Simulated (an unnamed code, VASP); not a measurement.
# SnPt3: VASP beside the unnamed code

```
Sn Pt
1.0
     4.04000    0.00000    0.00000
     0.00000    4.04000    0.00000
     0.00000    0.00000    4.00000
Sn Pt
1 3
Direct
  0.00000 0.00000 0.00000
  0.00000 0.50000 0.50000
  0.50000 0.00000 0.50000
  0.50000 0.50000 0.00000
```

Change from the starting cell: equal xx and yy strain of +1 %.

Alike in both runs: task single point; functional LDA; k mesh 8 × 8 × 8; occupations fermi-dirac, width 0.05 eV; no spin polarisation.

|  | VASP | unnamed code |
| --- | --- | --- |
| version | VASP 6.6.1 | unnamed code |
| potentials or method | VASP PAW LDA potentials, release 64 (Sn_d, Pt), cutoff 500 eV | all-electron LAPW, scalar-relativistic |

VASP gave:

```
pressure (GPa)                                                : -7.1
traceless stress, the component that is largest in VASP (GPa) : 0.70
```

Problem. Which values does the unnamed code return?

Solution. Pressure (GPa): -7.8; traceless stress, the component that is largest in VASP (GPa): 0.69.

LDA's correlation is that of Perdew and Zunger in VASP and of Perdew and Wang (1992) in the unnamed code. The unnamed code ran all-electron here, and VASP with PAW potentials.

Spin-orbit coupling is off throughout.

Run times:

- unnamed code: 205 s of wall time on 1 thread of an Arm Neoverse V2, started by `dft run input.yaml --threads 1 --pin off --max-ram 4096MiB --backend cpu --events-out ev --progress --plain --runs-dir out`.

Each run was timed once on a host shared with other jobs, which can slow it. A time includes anything else that the run computed. The unnamed code was a development build. These times show the scale of the cost.
